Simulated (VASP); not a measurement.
KCl:

```
CELL_PARAMETERS angstrom
0.03679 3.14485 3.14485
3.14485 0.03679 3.14485
3.18164 3.18164 0.00000
ATOMIC_POSITIONS crystal
K 0.00000 0.00000 0.00000
Cl 0.50000 0.50000 0.50000
```

This cell differs from its parent crystal: shear xy strain +2.3%.

Base run:

| Quantity | Value |
| --- | --- |
| Program | VASP 6.6.1 |
| Functional | PBE |
| Potentials or basis | VASP PAW PBE potentials, release 64 (K_sv, Cl) |
| Cutoff | 520 eV |
| k mesh | 8 × 8 × 8 |
| Occupations | fermi-dirac, width 0.02 eV |
| Spin | no spin polarisation |

Its results: band gap on the k mesh 5.17 eV; pressure 0.8 GPa.

Question: The run is repeated on the same cell with these changes: functional from PBE to r2SCAN; occupations from fermi-dirac, width 0.02 eV to gaussian, width 0.01 eV. What comes out?

Answer: Band gap on the k mesh 5.81 eV; pressure 0.0 GPa.

Caveats: the PAW data sets were made with another functional, which shifts forces and pressure a little (at least some runs).

A k mesh can miss the band edges.

Wall time of the runs with 2 atoms in the input: PBE single point, 88 s; r2SCAN single point, 8.6 min. They ran on one MPI rank of virtual AMD Turin. Launch command: `mpirun -np 1 vasp_std > vasp.out`. This isn't a like-for-like benchmark. The hosts were shared, so the times are rough.
